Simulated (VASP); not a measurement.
Runs of VASP 6.6.1 on NaH. It takes space group Fm-3m (No. 225, cubic). The conventional cell has a = 4.795 Å, b = 4.795 Å, c = 4.795 Å, α = 90.00°, β = 90.00°, γ = 90.00°. Na (site symmetry m-3m) has 6 H at 2.40 Å within 3.2 Å. H (site symmetry m-3m) has 6 Na at 2.40 Å within 3.2 Å. 

```tsv
level	share of exact exchange	screening parameter	gap on the mesh (eV)	pressure (GPa)
PBE-based screened hybrid with 20 % exact exchange	0.2	0.5 1/Å	(a)	-0.2
PBE-based global hybrid with 50 % exact exchange	0.5	-	7.46	-0.8
HF	1	-	11.78	1.3
PBE-based global hybrid with 20 % exact exchange	0.2	-	5.24	(b)
```

Alike in all rows: task single point; potentials or basis VASP PAW PBE potentials, release 64 (Na_pv, H); no spin polarisation; cell as given; k mesh 4 × 4 × 4; cutoff (eV) 400; smearing gaussian 0.01 eV.

Problem. Estimate the missing entries.

Solution. (a) 4.19; (b) -0.3.

Caveats: all runs use coarse meshes; the PAW data sets were made with another functional, which shifts forces and pressure a little.

A k mesh can miss the band edges.

Run times: 4 timed runs behind this (inputs of 2 atoms) took 52 to 70 s of wall time each, on one MPI rank of AMD EPYC 7R43 (Zen 3). For example: HF single point, 70 s. Launch command: `mpirun -np 1 vasp_std > vasp.out`. The hosts were shared, so the times are rough.
